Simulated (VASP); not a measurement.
# SnO2 (Ima2) in VASP: a series of runs

The runs below take SnO2 through single point, with LDA.

Program: VASP 6.6.1. These are calculated values, not measurements. Logs are shortened: lines on timing, memory, paths and dates and some standing lists are left out, and cuts for length are marked.

## 1. The cell of the first run

Symmetry: Ima2, No. 46, orthorhombic system. The conventional cell has a = 3.972 Å, b = 10.180 Å, c = 3.972 Å, α = 90.00°, β = 90.00°, γ = 90.00°. Sn (site symmetry m) has 6 O at 1.95 to 2.14 Å within 2.6 Å. O (site symmetry m) has 3 Sn at 1.95 to 2.14 Å and 2 O at 2.54 Å within 2.6 Å. Within 2.7 Å of O (site symmetry m) lie 3 Sn at 2.05 to 2.07 Å and 2 O at 2.54 Å.

## 2. Single point, LDA (all Sn atoms moved -0.100 Å, as atom 1 along Cartesian [1 0 0])

Contents of INCAR:

```
SYSTEM = SnO2
PREC = Accurate
ENCUT = 520
EDIFF = 1E-6
ISMEAR = 0
SIGMA = 0.05
LREAL = .False.
LASPH = .True.
NELM = 100
ALGO = Normal
ISIF = 2
LWAVE = .False.
LCHARG = .False.
GGA = CA
NBANDS = 35
```

Contents of KPOINTS:

```
regular mesh
0
Gamma
  10 10 10
  0 0 0
```

Contents of POSCAR:

```
SnO2
1.0
   -1.9861130355      1.9861130355      5.0901677926
    1.9861130355     -1.9861130355      5.0901677926
    1.9861130355      1.9861130355     -5.0901677926
Sn O
2 4
Direct
    0.7500000000      0.2248251992      0.4748251992
    0.0000000000     -0.0251748008     -0.0251748008
    0.7969975836      0.7969975836      0.0000000000
    0.9530024164      0.4530024164      0.5000000000
    0.2030024164      0.2030024164      0.0000000000
    0.5469975836      0.0469975836      0.5000000000
```

Potentials or basis: VASP PAW LDA potentials, release 64 (Sn_d, O).

Started as:

```
> cat potpaw_LDA.64/Sn_d/POTCAR potpaw_LDA.64/O/POTCAR > POTCAR
> mpirun -np 1 vasp_std > vasp.out
```

OUTCAR:

```text
SYSTEM = SnO2
   PREC = Accurate
   ENCUT = 520
   EDIFF = 1E-6
   ISMEAR = 0
   LREAL = .False.
   LASPH = .True.
   NELM = 100
   ISIF = 2
   GGA = CA

 ion  position               nearest neighbor table
   1  0.750  0.225  0.475-   3 1.95   5 2.05   5 2.05   6 2.07   4 2.07   3 2.14   2 3.23   2 3.23
                             2 3.23   2 3.23
   2  0.000  0.975  0.975-   4 1.95   6 2.05   6 2.05   3 2.07   5 2.07   4 2.14   1 3.23   1 3.23
                             1 3.23   1 3.23
   3  0.797  0.797  0.000-   1 1.95   2 2.07   1 2.14
   4  0.953  0.453  0.500-   2 1.95   1 2.07   2 2.14
   5  0.203  0.203  0.000-   1 2.05   1 2.05   2 2.07
   6  0.547  0.047  0.500-   2 2.05   2 2.05   1 2.07

  LATTYP: Found a body centered tetragonal cell.
 ALAT       =     3.9722260710
 C/A-ratio  =     2.5628792026

  Lattice vectors:

 A1 = (  -1.9861130355,   1.9861130355,   5.0901677926)
 A2 = (   1.9861130355,  -1.9861130355,   5.0901677926)
 A3 = (   1.9861130355,   1.9861130355,  -5.0901677926)

Analysis of symmetry for initial positions (statically):
=====================================================================
 Subroutine PRICEL returns:
 Original cell was already a primitive cell.

 Routine SETGRP: Setting up the symmetry group for a
 body centered tetragonal supercell.

 Subroutine GETGRP returns: Found  4 space group operations
 (whereof  2 operations were pure point group operations)
 out of a pool of 16 trial point group operations.

The static configuration has the point symmetry C_1h.
 The point group associated with its full space group is C_2v.

Analysis of symmetry for dynamics (positions and initial velocities):
=====================================================================
 Subroutine PRICEL returns:
 Original cell was already a primitive cell.

 Routine SETGRP: Setting up the symmetry group for a
 body centered tetragonal supercell.

 Subroutine GETGRP returns: Found  4 space group operations
 (whereof  2 operations were pure point group operations)
 out of a pool of 16 trial point group operations.

The dynamic configuration has the point symmetry C_1h.
 The point group associated with its full space group is C_2v.

 Subroutine INISYM returns: Found  4 space group operations
 (whereof  2 operations are pure point group operations),
 and found     1 'primitive' translations

----------------------------------------------------------------------------------------

                                     Primitive cell
[... 103 lines left out ...]
   IBRION =     -1    ionic relax: 0-MD 1-quasi-New 2-CG
   NFREE  =      0    steps in history (QN), initial steepest desc. (CG)
   ISIF   =      2    stress and relaxation
   ISYM   =      2    0-nonsym 1-usesym 2-fastsym
   POTIM  = 0.5000    time-step for ionic-motion
   TEBEG  =    0.0;   TEEND  =   0.0 temperature during run
   PSTRESS=    0.0 pullay stress
   NELECT =      52.0000    total number of electrons
   NUPDOWN=      -1.0000    fix difference up-down
   EMIN   =  10.00;   EMAX   =-10.00  energy-range for DOS
   EFERMI =   0.00;   METHOD = LEGACY
   ISMEAR =     0;   SIGMA  =   0.05  broadening in eV -4-tet -1-fermi 0-gaus
   EFERMI_NEDOS =   21; number of points for ismear=-14 and -15
   IALGO  =     38    algorithm
   IMIX   =      4    mixing-type and parameters
     AMIX     =   0.40;   BMIX     =  1.00
     AMIX_MAG =   1.60;   BMIX_MAG =  1.00
  volume/ion in A,a.u.               =      13.39        90.33
  Fermi-wavevector in a.u.,A,eV,Ry     =   1.416259  2.676341 27.290414  2.005789
  Thomas-Fermi vector in A             =   2.537612
   LORBIT       =      0    0 simple, 1 ext, 2 COOP (PROOUT), +10 PAW based schemes
   GGA     = CA    functional components
   LHFCALC =     F    Hartree Fock is set to
   AEXX    =    0.0000 exact exchange contribution
   IVDW    =     0    specifies the selected vdW correction
   LEPSILON=     F    determine dielectric tensor
   LRPA    =     F    only Hartree local field effects (RPA)
 non-spin polarized calculation
 Gauss-broadening in eV      SIGMA  =   0.05
  energy-cutoff  :      520.00
  volume of cell :       80.32
 maximum number of plane-waves:      2202
 NGX is ok and might be reduce to    48

 number of electron      52.0000002 magnetization

 Free energy of the ion-electron system (eV)
  ---------------------------------------------------
  ext. energy  EPLUGINS =         0.00000000
  ---------------------------------------------------
  free energy    TOTEN  =       -41.55918432 eV

  energy without entropy =      -41.55918432  energy(sigma->0) =      -41.55918432

 E-fermi :   4.2584     XC(G=0): -10.9674

 val. band max:        3.9355700410   @ k =   0.3000   0.3000   0.2000
 cond. band min:       5.7136625123   @ k =   0.0000   0.0000   0.0000
 fundamental gap:      1.7780924714
 Fermi energy:         4.2584457000

 k-point     1 :       0.0000    0.0000    0.0000
  band No.  band energies     occupation
      1     -16.3706      2.00000
      2     -16.3556      2.00000
      3     -16.2068      2.00000
      4     -15.6037      2.00000
      5     -15.4810      2.00000
      6     -15.4792      2.00000
[... 901 lines left out ...]
     34      15.2492      0.00000
     35      15.6655      0.00000

 [... further k-points ...]

------------------------ aborting loop because EDIFF is reached ----------------------------------------

  FORCE on cell =-STRESS in cart. coord.  units (eV):
  Direction    XX          YY          ZZ          XY          YZ          ZX
  --------------------------------------------------------------------------------------
  -------------------------------------------------------------------------------------
  Total        2.3965511      0.2092790      0.5407278      0.0000000      0.0000000      0.0000000
  in kB       47.8076347      4.1748052     10.7867170      0.0000000      0.0000000      0.0000000
  external PRESSURE =      20.9230523 kB  Pullay stress =       0.0000000 kB

 VOLUME and BASIS-vectors are now :
 -----------------------------------------------------------------------------
  energy-cutoff  :      520.00
  volume of cell :       80.32
      direct lattice vectors                 reciprocal lattice vectors
    -1.986113036  1.986113036  5.090167793     0.000000000  0.251748008  0.098228589
     1.986113036 -1.986113036  5.090167793     0.251748008  0.000000000  0.098228589
     1.986113036  1.986113036 -5.090167793     0.251748008  0.251748008  0.000000000

 POSITION                                       TOTAL-FORCE (eV/Angst)
 -----------------------------------------------------------------------------------
     -0.10000      1.98611      2.54508         1.807052      0.000000     -0.168809
      3.87223      0.00000      0.00000         1.807052      0.000000      0.168809
      0.00000      0.00000      8.11370        -1.702039     -0.000000      0.133091
     -0.00000      1.98611      4.61172        -1.702039     -0.000000     -0.133091
      0.00000      0.00000      2.06663        -0.105014      0.000000      0.036543
      0.00000      1.98611      0.47845        -0.105014      0.000000     -0.036543
 -----------------------------------------------------------------------------------
    total drift:                                0.000361     -0.000000     -0.000003

  FREE ENERGIE OF THE ION-ELECTRON SYSTEM (eV)
  ---------------------------------------------------
  free  energy   TOTEN  =       -41.5591843191 eV

  energy  without entropy=      -41.5591843191  energy(sigma->0) =      -41.55918432
```

stdout:

```text
POSCAR found type information on POSCAR SnO
 POSCAR found :  2 types and       6 ions
 scaLAPACK will be used
 LDA part: xc-table for (Slater(with rela. corr.)+CA(PZ))
 , standard interpolation
 POSCAR, INCAR and KPOINTS ok, starting setup
 FFT: planning ... GRIDC
 FFT: planning ... GRID_SOFT
 FFT: planning ... GRID
 WAVECAR not read
 entering main loop
```

Wall time 10 min (1 thread of AMD EPYC 9R45 (Zen 5), shared host); peak memory 0.49 GiB.

Results:

* Free energy: -41.5592 eV
* Pressure: 2.1 GPa
* Largest force: 1.815 eV/Å
* Band gap on the k mesh: 1.78 eV (least direct gap 2.14 eV)

Forces in eV/Å, atoms in the order of the input:
```
Sn   1.807  0.000 -0.169
Sn   1.807  0.000  0.169
O   -1.702  0.000  0.133
O   -1.702  0.000 -0.133
O   -0.105  0.000  0.037
O   -0.105  0.000 -0.037
```

Caveat: the cell differs from its parent crystal (all Sn atoms moved -0.100 Å, as atom 1 along Cartesian [1 0 0]); spin-orbit coupling is left out, which moves the levels of the heavy elements; forces of over 1 eV/Å act on the atoms, so gaps and moduli don't describe the material at rest.

## 3. Single point, LDA (all Sn atoms moved +0.050 Å, as atom 1 along Cartesian [1 0 0])

Contents of INCAR:

```
ALGO = Normal
EDIFF = 1E-7
ENCUT = 520
ISIF = 2
ISMEAR = 0
LASPH = True
LCHARG = False
LREAL = False
LWAVE = False
NBANDS = 35
NELM = 60
PREC = Accurate
SIGMA = 0.05
```

Contents of KPOINTS:

```
k-points
0
Gamma
  10 10 10
```

Changes to POSCAR since step 2:

```diff
@@ -8,4 +8,4 @@
 Direct
-    0.7500000000      0.2248251992      0.4748251992
-    0.0000000000     -0.0251748008     -0.0251748008
+    0.7500000000      0.2625874004      0.5125874004
+    0.0000000000      0.0125874004      0.0125874004
     0.7969975836      0.7969975836      0.0000000000
```

Potentials or basis: VASP PAW LDA potentials, release 64 (Sn_d, O).

Started as:

```
> cat potpaw_LDA.64/Sn_d/POTCAR potpaw_LDA.64/O/POTCAR > POTCAR
> mpirun -np 1 vasp_std > vasp.out
```

OUTCAR:

```text
EDIFF = 1E-7
   ENCUT = 520
   ISIF = 2
   ISMEAR = 0
   LASPH = True
   LREAL = False
   NELM = 60
   PREC = Accurate

 ion  position               nearest neighbor table
   1  0.750  0.263  0.513-   3 1.99   5 2.04   5 2.04   4 2.07   6 2.07   3 2.09   2 3.23   2 3.23
                             2 3.23   2 3.23
   2  0.000  0.013  0.013-   4 1.99   6 2.04   6 2.04   5 2.07   3 2.07   4 2.09   1 3.23   1 3.23
                             1 3.23   1 3.23
   3  0.797  0.797  0.000-   1 1.99   2 2.07   1 2.09
   4  0.953  0.453  0.500-   2 1.99   1 2.07   2 2.09
   5  0.203  0.203  0.000-   1 2.04   1 2.04   2 2.07
   6  0.547  0.047  0.500-   2 2.04   2 2.04   1 2.07
[... 1123 lines left out ...]
  Total        0.9021983      0.3561692      0.5753678      0.0000000      0.0000000      0.0000000
  in kB       17.9975159      7.1050464     11.4777333      0.0000000      0.0000000      0.0000000
  external PRESSURE =      12.1934319 kB  Pullay stress =       0.0000000 kB

 VOLUME and BASIS-vectors are now :
 -----------------------------------------------------------------------------
  energy-cutoff  :      520.00
  volume of cell :       80.32
      direct lattice vectors                 reciprocal lattice vectors
    -1.986113036  1.986113036  5.090167793     0.000000000  0.251748008  0.098228589
     1.986113036 -1.986113036  5.090167793     0.251748008  0.000000000  0.098228589
     1.986113036  1.986113036 -5.090167793     0.251748008  0.251748008  0.000000000

 POSITION                                       TOTAL-FORCE (eV/Angst)
 -----------------------------------------------------------------------------------
      0.05000      1.98611      2.54508        -0.867985     -0.000000     -0.041530
      0.05000      0.00000      0.00000        -0.867985     -0.000000      0.041530
      0.00000      0.00000      8.11370         0.816543      0.000000      0.003913
     -0.00000      1.98611      4.61172         0.816543     -0.000000     -0.003913
      0.00000      0.00000      2.06663         0.051442      0.000000      0.037954
      0.00000      1.98611      0.47845         0.051442      0.000000     -0.037954
 -----------------------------------------------------------------------------------
    total drift:                               -0.000289      0.000000      0.000002

  FREE ENERGIE OF THE ION-ELECTRON SYSTEM (eV)
  ---------------------------------------------------
  free  energy   TOTEN  =       -41.6920213033 eV

  energy  without entropy=      -41.6920213033  energy(sigma->0) =      -41.69202130
```

OSZICAR:

```text
N       E                     dE             d eps       ncg     rms          rms(c)
DAV:   1     0.644998074276E+03    0.64500E+03   -0.25522E+04 12990   0.225E+03
DAV:   2     0.569593936912E+02   -0.58804E+03   -0.55437E+03 13069   0.605E+02
DAV:   3    -0.425994181833E+02   -0.99559E+02   -0.97518E+02 12984   0.210E+02
DAV:   4    -0.479525153029E+02   -0.53531E+01   -0.53136E+01 14830   0.533E+01
DAV:   5    -0.480988941255E+02   -0.14638E+00   -0.14617E+00 14867   0.931E+00    0.161E+01
DAV:   6    -0.417356716207E+02    0.63632E+01   -0.18218E+01 19410   0.675E+01    0.639E+00
DAV:   7    -0.417875610532E+02   -0.51889E-01   -0.22457E+00 13257   0.828E+00    0.326E+00
DAV:   8    -0.417091142352E+02    0.78447E-01   -0.26303E-01 18630   0.489E+00    0.780E-01
DAV:   9    -0.416918223852E+02    0.17292E-01   -0.49160E-02 18950   0.360E+00    0.147E-01
DAV:  10    -0.416919946764E+02   -0.17229E-03   -0.43477E-03 17189   0.621E-01    0.566E-02
DAV:  11    -0.416920185468E+02   -0.23870E-04   -0.28630E-04 19068   0.208E-01    0.187E-02
DAV:  12    -0.416920267982E+02   -0.82514E-05   -0.46638E-05 14124   0.430E-02    0.178E-02
DAV:  13    -0.416920211166E+02    0.56816E-05   -0.21435E-05 17190   0.632E-02    0.120E-03
DAV:  14    -0.416920213185E+02   -0.20194E-06   -0.23191E-06 13176   0.933E-03    0.255E-03
DAV:  15    -0.416920213033E+02    0.15242E-07   -0.66395E-08  8588   0.509E-03
   1 F= -.41692021E+02 E0= -.41692021E+02  d E =-.264367E-16
```

Wall time 11 min (1 thread of AMD EPYC 9R45 (Zen 5), shared host); peak memory 0.49 GiB.

Results:

```
Free energy            : -41.6920 eV
Pressure               : 1.2 GPa
Largest force          : 0.869 eV/Å
Band gap on the k mesh : 1.77 eV (least direct gap 2.16 eV)
```

Forces in eV/Å, atoms in the order of the input:
```
Sn  -0.868  0.000 -0.042
Sn  -0.868  0.000  0.042
O    0.817  0.000  0.004
O    0.817  0.000 -0.004
O    0.051  0.000  0.038
O    0.051  0.000 -0.038
```

Stress tensor (GPa, compression positive):
```
1.80 0.00 0.00
0.00 0.71 0.00
0.00 0.00 1.15
```

Caveat: the cell differs from its parent crystal (all Sn atoms moved +0.050 Å, as atom 1 along Cartesian [1 0 0]); spin-orbit coupling is left out, which moves the levels of the heavy elements. A k mesh can miss the band edges.
